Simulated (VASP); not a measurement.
A run of VASP 6.6.1:

INCAR

```
PREC = Accurate
ENCUT = 520
EDIFF = 1E-6
ISMEAR = 0
SIGMA = 0.1
LREAL = F
LASPH = T
NELM = 100
ALGO = Normal
ISIF = 2
LWAVE = F
LCHARG = F
LDIPOL = T
IDIPOL = 3
DIPOL = 0.5 0.5 0.329
GGA = PE
IBRION = 2
NSW = 36
EDIFFG = -0.025
KPAR = 4
```

The input KPOINTS:

```
Automatic mesh
0
Gamma
  9 4 1
```

POSCAR

```
Ti9O
1.0
    2.8319727881      0.0000000000      0.0000000000
    0.0000000000      7.9316622551      0.0000000000
    0.0000000000      0.0000000000     19.9268841162
Ti O
9 1
Selective dynamics
Direct
    0.0000000000      0.5000000000      0.2007338416  F F F
    0.5000000000      0.1666666667      0.2007338416  F F F
    0.5000000000      0.8333333333      0.2007338416  F F F
    0.0000000000      0.0000000000      0.3122110455  F F F
    0.5000000000      0.6684928875      0.3108725352  F F F
    0.5000000000      0.3315071125      0.3108725352  F F F
    0.0000000000      0.5000000000      0.4177589340  F F F
    0.5000000000      0.1666364294      0.4228902054  F F F
    0.5000000000      0.8333635706      0.4228902054  F F F
    0.5000000000      0.9999697627      0.4901360423  F F T
```

Potentials or basis: VASP PAW PBE potentials, release 64 (Ti_sv, O).

Run with:

```bash
$ cat potpaw_PBE.64/Ti_sv/POTCAR potpaw_PBE.64/O/POTCAR > POTCAR
$ mpirun -np 4 vasp_std > vasp.out
```

Hardware: 4 MPI ranks on Intel(R) Xeon(R) Platinum 8488C (Sapphire Rapids), with other jobs on the host.

Question: Estimate the wall time of this run.

Answer: Run time: 17 min on 4 MPI ranks on Intel(R) Xeon(R) Platinum 8488C (Sapphire Rapids) (shared host), peak memory 0.71 GiB a rank. Counts: scf iterations 68, k points 15, ion steps 3.
